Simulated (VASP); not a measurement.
# BaTiO3 in VASP: further runs, part 3 of 3

VASP 6.6.1.

### Step 5. Electric field gradients, PBEsol (equal xy, yz and zx shear strains of +1 %)

INCAR reads:

```
PREC = Accurate ; ENCUT = 520
EDIFF = 1E-8 ; ISMEAR = -1
SIGMA = 0.03 ; LREAL = False
LASPH = True ; NELM = 80
ALGO = Normal ; ISIF = 2
LWAVE = False ; LCHARG = False
GGA = PS ; LEFG = True
NBANDS = 28
```

KPOINTS reads:

```
regular mesh
0
Gamma
  7 7 7
```

POSCAR reads:

```
BaTiO3
1.0
    3.9998000000      0.0199990000      0.0199990000
    0.0199990000      3.9998000000      0.0199990000
    0.0200900000      0.0200900000      4.0180000000
Ba Ti O
1 1 3
Direct
    0.0000000000      0.0000000000      0.0000000000
    0.5000000000      0.5000000000      0.5000000000
    0.5000000000      0.5000000000      0.0000000000
    0.5000000000      0.0000000000      0.5000000000
    0.0000000000      0.5000000000      0.5000000000
```

Potentials or basis: VASP PAW PBE potentials, release 64 (Ba_sv, Ti_sv, O).

On the command line:

```bash
cat potpaw_PBE.64/Ba_sv/POTCAR potpaw_PBE.64/Ti_sv/POTCAR potpaw_PBE.64/O/POTCAR > POTCAR
mpirun -np 1 vasp_std > vasp.out
```

OUTCAR:

```text
PREC = Accurate
   ENCUT = 520
   EDIFF = 1E-8
   ISMEAR = -1
   LREAL = False
   LASPH = True
   NELM = 80
   ISIF = 2
   GGA = PS

 ion  position               nearest neighbor table
   1  0.000  0.000  0.000-   3 2.81   3 2.81   4 2.82   5 2.82   5 2.82   4 2.82   3 2.84   3 2.84
                             4 2.85   5 2.85   4 2.85   5 2.85   2 3.46   2 3.46   2 3.46   2 3.46
   2  0.500  0.500  0.500-   4 2.00   5 2.00   4 2.00   5 2.00   3 2.01   3 2.01   1 3.46   1 3.46
                             1 3.46   1 3.46   1 3.46   1 3.46   1 3.50   1 3.50
   3  0.500  0.500  0.000-   2 2.01   2 2.01   1 2.81   1 2.81   1 2.84   1 2.84
   4  0.500  0.000  0.500-   2 2.00   2 2.00   1 2.82   1 2.82   1 2.85   1 2.85
   5  0.000  0.500  0.500-   2 2.00   2 2.00   1 2.82   1 2.82   1 2.85   1 2.85

  LATTYP: Found a base centered monoclinic cell.
 ALAT       =     5.6849949728
 B/A-ratio  =     0.9900252466
 C/A-ratio  =     0.7067905017
 COS(beta)  =    -0.0141062544

  Lattice vectors:

 A1 = (  -3.9998000000,  -0.0199990000,  -0.0199990000)
 A2 = (  -0.0199990000,  -3.9998000000,  -0.0199990000)
 A3 = (   0.0200900000,   0.0200900000,   4.0180000000)

Analysis of symmetry for initial positions (statically):
=====================================================================
 Subroutine PRICEL returns:
 Original cell was already a primitive cell.

 Routine SETGRP: Setting up the symmetry group for a
 base centered monoclinic supercell.

 Subroutine GETGRP returns: Found  4 space group operations
 (whereof  4 operations were pure point group operations)
 out of a pool of  4 trial point group operations.

The static configuration has the point symmetry C_2h.

Analysis of symmetry for dynamics (positions and initial velocities):
=====================================================================
 Subroutine PRICEL returns:
 Original cell was already a primitive cell.

 Routine SETGRP: Setting up the symmetry group for a
 base centered monoclinic supercell.

 Subroutine GETGRP returns: Found  4 space group operations
 (whereof  4 operations were pure point group operations)
 out of a pool of  4 trial point group operations.

The dynamic configuration has the point symmetry C_2h.

 Subroutine INISYM returns: Found  4 space group operations
 (whereof  4 operations are pure point group operations),
 and found     1 'primitive' translations

----------------------------------------------------------------------------------------

                                     Primitive cell

  volume of cell :      64.2768

  direct lattice vectors                    reciprocal lattice vectors
     3.999800000  0.019999000  0.019999000     0.250024940 -0.001243905 -0.001243905
     0.019999000  3.999800000  0.019999000    -0.001243905  0.250024940 -0.001243905
     0.020090000  0.020090000  4.018000000    -0.001238271 -0.001238271  0.248892423

  length of vectors
[... 106 lines left out ...]
   IMIX   =      4    mixing-type and parameters
     AMIX     =   0.40;   BMIX     =  1.00
     AMIX_MAG =   1.60;   BMIX_MAG =  1.00
  volume/ion in A,a.u.               =      12.86        86.75
  Fermi-wavevector in a.u.,A,eV,Ry     =   1.397688  2.641247 26.579403  1.953531
  Thomas-Fermi vector in A             =   2.520919
   LORBIT       =      0    0 simple, 1 ext, 2 COOP (PROOUT), +10 PAW based schemes
   GGA     = PS    functional components
   LHFCALC =     F    Hartree Fock is set to
   AEXX    =    0.0000 exact exchange contribution
   IVDW    =     0    specifies the selected vdW correction
   LEPSILON=     F    determine dielectric tensor
   LRPA    =     F    only Hartree local field effects (RPA)
 non-spin polarized calculation
  energy-cutoff  :      520.00
  volume of cell :       64.28
 maximum number of plane-waves:      1755
 NGX is ok and might be reduce to    30

 number of electron      39.9999975 magnetization

 Free energy of the ion-electron system (eV)
  ---------------------------------------------------
  ext. energy  EPLUGINS =         0.00000000
  ---------------------------------------------------
  free energy    TOTEN  =       -41.96586679 eV

  energy without entropy =      -41.96586679  energy(sigma->0) =      -41.96586679

 E-fermi :   4.3559     XC(G=0): -11.5048

 val. band max:        3.6186426358   @ k =  -0.4286  -0.4286   0.4286
 cond. band min:       5.3445507823   @ k =   0.0000   0.0000   0.0000
 fundamental gap:      1.7259081465
 Fermi energy:         4.3558548875

 k-point     1 :       0.0000    0.0000    0.0000
  band No.  band energies     occupation
      1     -52.7091      2.00000
      2     -29.0361      2.00000
      3     -29.0349      2.00000
      4     -29.0231      2.00000
      5     -21.0920      2.00000
      6     -13.1387      2.00000
[... 733 lines left out ...]
     27       9.6579      0.00000
     28      11.6588      0.00000

 [... further k-points ...]

------------------------ aborting loop because EDIFF is reached ----------------------------------------

  FORCE on cell =-STRESS in cart. coord.  units (eV):
  Direction    XX          YY          ZZ          XY          YZ          ZX
  --------------------------------------------------------------------------------------
  -------------------------------------------------------------------------------------
  Total       -0.9930009     -0.9930009     -1.3341860     -0.4940531     -0.4923121     -0.4923121
  in kB      -24.7517677    -24.7517677    -33.2562237    -12.3148804    -12.2714824    -12.2714826
  external PRESSURE =     -27.5865864 kB  Pullay stress =       0.0000000 kB

 VOLUME and BASIS-vectors are now :
 -----------------------------------------------------------------------------
  energy-cutoff  :      520.00
  volume of cell :       64.28
      direct lattice vectors                 reciprocal lattice vectors
     3.999800000  0.019999000  0.019999000     0.250024940 -0.001243905 -0.001243905
     0.019999000  3.999800000  0.019999000    -0.001243905  0.250024940 -0.001243905
     0.020090000  0.020090000  4.018000000    -0.001238271 -0.001238271  0.248892423

 POSITION                                       TOTAL-FORCE (eV/Angst)
 -----------------------------------------------------------------------------------
      0.00000      0.00000      0.00000         0.000000     -0.000000      0.000000
      2.01994      2.01994      2.02900        -0.000000     -0.000000      0.000000
      2.00990      2.00990      0.02000         0.000000      0.000000      0.000000
      2.00995      0.02004      2.01900         0.000000     -0.000000     -0.000000
      0.02004      2.00995      2.01900         0.000000      0.000000      0.000000
 -----------------------------------------------------------------------------------
    total drift:                                0.000000      0.000000     -0.000000

  FREE ENERGIE OF THE ION-ELECTRON SYSTEM (eV)
  ---------------------------------------------------
  free  energy   TOTEN  =       -41.9658667905 eV

  energy  without entropy=      -41.9658667904  energy(sigma->0) =      -41.96586679

 Electric field gradients (V/A^2)
---------------------------------------------------------------------
 ion       V_xx      V_yy      V_zz      V_xy      V_xz      V_yz
---------------------------------------------------------------------
   1      -0.378    -0.378     0.755     6.845     6.621     6.621
   2      -1.979    -1.979     3.959    -1.813    -1.798    -1.798
   3     -12.239   -12.239    24.477    -0.015     1.382     1.382
   4     -11.922    22.333   -10.410     1.359    -0.064     1.345
   5      22.333   -11.922   -10.410     1.359     1.345    -0.064
---------------------------------------------------------------------

 Electric field gradients after diagonalization (V/A^2)
 (convention: |V_zz| > |V_xx| > |V_yy|)
----------------------------------------------------------------------
 ion       V_xx      V_yy      V_zz     asymmetry (V_yy - V_xx)/ V_zz
----------------------------------------------------------------------
   1      -7.223    -6.178    13.401       0.078
   2      -4.552    -0.166     4.718       0.929
   3     -12.358   -12.224    24.581       0.005
   4     -11.985   -10.456    22.441       0.068
   5     -11.985   -10.456    22.441       0.068
----------------------------------------------------------------------

           NMR quadrupolar parameters

 Cq : quadrupolar parameter    Cq=e*Q*V_zz/h
 eta: asymmetry parameters     (V_yy - V_xx)/ V_zz
 Q  : nuclear electric quadrupole moment in mb (millibarn)
----------------------------------------------------------------------
 ion       Cq(MHz)       eta       Q (mb)
----------------------------------------------------------------------
   1       0.032       0.078       1.000
   2       0.011       0.929       1.000
   3       0.059       0.005       1.000
   4       0.054       0.068       1.000
   5       0.054       0.068       1.000
----------------------------------------------------------------------
```

stdout:

```text
POSCAR found type information on POSCAR BaTiO
 POSCAR found :  3 types and       5 ions
 scaLAPACK will be used
 -----------------------------------------------------------------------------
|                                                                             |
|                                                                             |
|     You enforced a specific xc type in the INCAR file but a different       |
|     I HOPE YOU KNOW WHAT YOU ARE DOING!                                     |
|                                                                             |
 -----------------------------------------------------------------------------

 LDA part: xc-table for (Slater+PW92), standard interpolation
 POSCAR, INCAR and KPOINTS ok, starting setup
 FFT: planning ... GRIDC
 FFT: planning ... GRID_SOFT
 FFT: planning ... GRID
 WAVECAR not read
 entering main loop
ion   1

ion   2

ion   3
[... 18 lines left out ...]
     0.0000293    -1.2360694     0.0019977     6.8280551    -1.2243476   -13.2160637
     0.0000403    -1.2360692     0.0019977     6.8280537    -1.2243473   -13.2160611
     0.0000555    -1.2360688     0.0019977     6.8280514    -1.2243470   -13.2160568
     0.0000765    -1.2360682     0.0019977     6.8280476    -1.2243464   -13.2160494
```

It took 2 min on 1 thread of Intel Xeon Platinum 8488C (Sapphire Rapids), shared host; peak memory 0.3 GiB.

Results:

- Free energy: -41.9659 eV
- Pressure: -2.8 GPa
- Band gap on the k mesh: 1.73 eV (least direct gap 1.79 eV)
- Largest electric field gradient by atom: Ba +13.4; Ti +4.7; O +24.6, +22.4 (each value once) V/Å²

Stress tensor (GPa, compression positive):
```
-2.48 -1.23 -1.23
-1.23 -2.48 -1.23
-1.23 -1.23 -3.33
```

Levels at points of the mesh, in eV from the valence-band top:
| k point | band 17 | band 18 | band 19 | band 20 | band 21 | band 22 | band 23 | band 24 |
| --- | --- | --- | --- | --- | --- | --- | --- | --- |
| (0.00, 0.00, 0.00) | -1.01 | -0.15 | -0.06 | -0.06 | 1.73 | 1.73 | 1.78 | 3.95 |

Electric field gradients, principal values (V/Å²):
| atom | least | middle | greatest (by size) |
| --- | --- | --- | --- |
| 1 Ba | -6.178 | -7.223 | 13.401 |
| 2 Ti | -0.166 | -4.552 | 4.718 |
| 3 O | -12.224 | -12.358 | 24.581 |
| 4 O | -10.456 | -11.985 | 22.441 |
| 5 O | -10.456 | -11.985 | 22.441 |

Caveat: the cell differs from its parent crystal (equal xy, yz and zx shear strains of +1 %); without QUAD_EFG the Cq values of the log hold for a quadrupole moment of 1 mb, not for the nuclei; the PAW data sets were made with another functional, which shifts forces and pressure a little; spin-orbit coupling is left out, which moves the levels of the heavy elements. A k mesh can miss the band edges.

### Step 6. Electric field gradients, PBEsol (equal xy, yz and zx shear strains of +3 %)

INCAR reads:

```
SYSTEM = BaTiO3
ALGO = Normal
EDIFF = 1E-8
ENCUT = 520
GGA = PS
ISIF = 2
ISMEAR = -1
LASPH = .True.
LCHARG = .False.
LEFG = .True.
LREAL = .False.
LWAVE = .False.
NBANDS = 28
NELM = 60
PREC = Accurate
SIGMA = 0.03
```

KPOINTS reads:

```
k-points
0
Gamma
  7 7 7
  0 0 0
```

Edit POSCAR of step 5 so:

```diff
@@ -2,5 +2,5 @@
 1.0
-    3.9998000000      0.0199990000      0.0199990000
-    0.0199990000      3.9998000000      0.0199990000
-    0.0200900000      0.0200900000      4.0180000000
+    3.9998000000      0.0599970000      0.0599970000
+    0.0599970000      3.9998000000      0.0599970000
+    0.0602700000      0.0602700000      4.0180000000
 Ba Ti O
```

Potentials or basis: VASP PAW PBE potentials, release 64 (Ba_sv, Ti_sv, O).

On the command line:

```bash
cat potpaw_PBE.64/Ba_sv/POTCAR potpaw_PBE.64/Ti_sv/POTCAR potpaw_PBE.64/O/POTCAR > POTCAR
mpirun -np 1 vasp_std > vasp.out
```

OUTCAR:

```text
SYSTEM = BaTiO3
   EDIFF = 1E-8
   ENCUT = 520
   GGA = PS
   ISIF = 2
   ISMEAR = -1
   LASPH = .True.
   LREAL = .False.
   NELM = 60
   PREC = Accurate

 ion  position               nearest neighbor table
   1  0.000  0.000  0.000-   3 2.79   3 2.79   4 2.79   5 2.79   5 2.79   4 2.79   3 2.87   3 2.87
                             4 2.88   5 2.88   4 2.88   5 2.88   2 3.43   2 3.43   2 3.43   2 3.43
   2  0.500  0.500  0.500-   4 2.00   5 2.00   4 2.00   5 2.00   3 2.01   3 2.01   1 3.43   1 3.43
                             1 3.43   1 3.43   1 3.43   1 3.43   1 3.57   1 3.57
   3  0.500  0.500  0.000-   2 2.01   2 2.01   1 2.79   1 2.79   1 2.87   1 2.87
   4  0.500  0.000  0.500-   2 2.00   2 2.00   1 2.79   1 2.79   1 2.88   1 2.88
[... 988 lines left out ...]
   3     -12.283   -12.283    24.566     0.051     4.212     4.212
   4     -11.968    22.429   -10.461     4.138    -0.088     4.100
   5      22.429   -11.968   -10.461     4.138     4.100    -0.088
---------------------------------------------------------------------

 Electric field gradients after diagonalization (V/A^2)
 (convention: |V_zz| > |V_xx| > |V_yy|)
----------------------------------------------------------------------
 ion       V_xx      V_yy      V_zz     asymmetry (V_yy - V_xx)/ V_zz
----------------------------------------------------------------------
   1     -21.962   -20.318    42.280       0.039
   2       7.745     3.417   -11.162       0.388
   3     -13.172   -12.334    25.506       0.033
   4     -12.647   -10.760    23.407       0.081
   5     -12.647   -10.760    23.407       0.081
----------------------------------------------------------------------

           NMR quadrupolar parameters

 Cq : quadrupolar parameter    Cq=e*Q*V_zz/h
 eta: asymmetry parameters     (V_yy - V_xx)/ V_zz
 Q  : nuclear electric quadrupole moment in mb (millibarn)
----------------------------------------------------------------------
 ion       Cq(MHz)       eta       Q (mb)
----------------------------------------------------------------------
   1       0.102       0.039       1.000
   2      -0.027       0.388       1.000
   3       0.062       0.033       1.000
   4       0.057       0.081       1.000
   5       0.057       0.081       1.000
----------------------------------------------------------------------
```

Run time: 2.3 min. Hardware: 1 thread of Intel Xeon Platinum 8488C (Sapphire Rapids), shared host; peak memory 0.3 GiB.

Results:

```yaml
Free_energy: -41.9083 eV
Pressure: -2.5 GPa
Band_gap_on_the_k_mesh: 1.65 eV (least direct gap 1.67 eV)
Largest_electric_field_gradient_by_atom: Ba +42.3; Ti -11.2; O +25.5, +23.4 (each value once) V/Å²
```

Electric field gradients, principal values (V/Å²):
```
atom    least   middle  greatest (by size)
1 Ba  -20.318  -21.962              42.280
2 Ti    3.417    7.745             -11.162
 3 O  -12.334  -13.172              25.506
 4 O  -10.760  -12.647              23.407
 5 O  -10.760  -12.647              23.407
```

Caveat: the cell differs from its parent crystal (equal xy, yz and zx shear strains of +3 %); without QUAD_EFG the Cq values of the log hold for a quadrupole moment of 1 mb, not for the nuclei; the PAW data sets were made with another functional, which shifts forces and pressure a little; spin-orbit coupling is left out, which moves the levels of the heavy elements.

### Step 7. The runs side by side

| potentials or basis | cell | cutoff (eV) | gap on the mesh (eV) | pressure (GPa) |
| --- | --- | --- | --- | --- |
| VASP PAW PBE potentials, release 64 (Ba_sv, Ti_sv, O_h) | a = 4.078, b = 4.078, c = 4.097 Å, 5 atoms | 1000 | 1.64 | -11.1 |
| VASP PAW PBE potentials, release 64 (Ba_sv, Ti_sv, O_h) | a = 4.000, b = 4.000, c = 4.098 Å, 5 atoms | 1000 | 1.70 | -5.7 |
| VASP PAW PBE potentials, release 64 (Ba_sv, Ti_sv, O) | a = 4.000, b = 4.000, c = 4.018 Å, angles 89.4°, 5 atoms | 520 | 1.73 | -2.8 |
| VASP PAW PBE potentials, release 64 (Ba_sv, Ti_sv, O) | a = 4.001, b = 4.001, c = 4.019 Å, angles 88.3°, 5 atoms | 520 | 1.65 | -2.5 |

Alike in all rows: task electric field gradients; level PBEsol; no spin polarisation; k mesh 7 × 7 × 7; smearing fermi-dirac 0.03 eV.

Caveats: the PAW data sets were made with another functional, which shifts forces and pressure a little; spin-orbit coupling is left out, which moves the levels of the heavy elements; the cell stands under tension (at least some runs).

Total energies depend on the potentials used, so only differences within one code and one set of settings carry meaning.
